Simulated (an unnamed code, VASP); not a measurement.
**MgSe in VASP and in the unnamed code**

INCAR

```
ALGO = Normal ; EDIFF = 1E-6
ENCUT = 600 ; GGA = PS
GGA_COMPAT = F ; ISIF = 2
ISMEAR = 0 ; LASPH = T
LCHARG = F ; LREAL = F
LWAVE = F ; NBANDS = 11
NELM = 120 ; PREC = Accurate
SIGMA = 0.02
```

File KPOINTS:

```
k-points
0
Gamma
  8 8 8
```

POSCAR

```
MgSe
1.0
    0.0000000000      2.9680006677      2.9680006677
    2.9680006677      0.0000000000      2.9680006677
    2.9680006677      2.9680006677      0.0000000000
Mg Se
1 1
Direct
    0.0000000000      0.0000000000      0.0000000000
    0.7500000000      0.7500000000      0.7500000000
```

Input for the unnamed code:

```yaml
crystal:
  lattice:
    - [0.0, 2.9680006677, 2.9680006677]
    - [2.9680006677, 0.0, 2.9680006677]
    - [2.9680006677, 2.9680006677, 0.0]
  atoms:
    - { symbol: Mg, position: [0.0, 0.0, 0.0] }
    - { symbol: Se, position: [0.75, 0.75, 0.75] }
basis:
  ecutwfc: 420
kpoints:
  mp_grid: { grid: [8, 8, 8] }
  band_path: { path: [VBM, CBM], npoints: 2 }
hamiltonian:
  xc: pbesol
scf:
  occupations: { method: gaussian, width: 0.02 }
output:
  forces: true
  stress: true
  eigenvalues: true
checkpoint:
  read: start.run
  write: ck
  compress: false
  write_wavefunctions: false
  write_every: 100000
```

Alike in both runs: task single point; functional PBEsol; k mesh 8 × 8 × 8; occupations gaussian, width 0.02 eV; no spin polarisation.

```csv
,VASP,unnamed code
version,VASP 6.6.1,unnamed code
potentials or method,"VASP PAW PBE potentials, release 64 (Mg, Se), cutoff 600 eV","scalar-relativistic, plane waves, PAW"
valence electrons in the cell,8,26
```

```csv
,VASP,unnamed code,unnamed code less VASP
gap on the k mesh at the Fermi level (eV),2.52,2.52,-0.003
least direct gap on the mesh (eV),2.52,2.52,-0.003
pressure (GPa),0.0,0.0,0.00
```

VASP's potentials were made for PBE, not for PBEsol. With one functional, cell and mesh, what is left measures potentials, basis and numerics. VASP's potentials hold 8 valence electrons a cell and the unnamed code's 26, so a difference there can come from the potentials and not from the codes.

Cost of the runs:

- unnamed code: 5.1 s of wall time on 1 thread of an Arm Neoverse V2, started by `dft run input.yaml --threads 1 --pin off --max-ram 2560MiB --backend cpu --events-out ev --progress --plain --runs-dir out`.

Each time is that of a single run on a host shared with other jobs, which can slow it. A run may also have computed things that aren't shown. The unnamed code was a development build.
